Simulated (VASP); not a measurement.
The system is WS2.

```xyz
6
Lattice="3.1587 0.0000 0.0000 -1.5793 2.7355 0.0000 0.0000 0.0000 12.4161" Properties=species:S:1:pos:R:3 pbc="T T T"
W     1.5793    0.9118    9.3121
W     0.0000    1.8237    3.1040
S     1.5793    0.9118    4.6560
S     0.0000    1.8237   10.8641
S     1.5793    0.9118    1.5520
S     0.0000    1.8237    7.7601
```

Base run:

- Program: VASP 6.6.1
- Functional: PBE
- Potentials or basis: VASP PAW PBE potentials, release 64 (W_sv, S)
- Cutoff: 520 eV
- k mesh: 10 × 10 × 3
- Occupations: fermi-dirac, width 0.05 eV
- Spin: no spin polarisation

Its results: band gap on the k mesh 1.12 eV (least direct gap 2.14 eV); pressure 5.7 GPa; largest force 0.497 eV/Å.

Q: The run is repeated on the same cell with these changes: functional from PBE to RPBE. What comes out?

A: Band gap on the k mesh 1.17 eV (least direct gap 2.15 eV); pressure 8.4 GPa; largest force 0.568 eV/Å.

RPBE binds less tightly than PBE, so the same cell stands under more pressure.

Caveats: the cell stands under pressure; spin-orbit coupling is left out, which moves the levels of the heavy elements; this functional lacks dispersion, which binds layers or chains, so the pressure and a relaxed spacing across them are unreliable; the PAW data sets were made with another functional, which shifts forces and pressure a little (at least some runs).

A k mesh can miss the band edges.

Wall times with 6 atoms in the input: RPBE single point, 79 s; PBE single point, 83 s. They ran on one MPI rank of Intel Xeon Platinum 8259CL (Skylake/Cascade Lake). Launch command: `mpirun -np 1 vasp_std > vasp.out`. This isn't a like-for-like benchmark. The hosts were shared, so the times are rough.
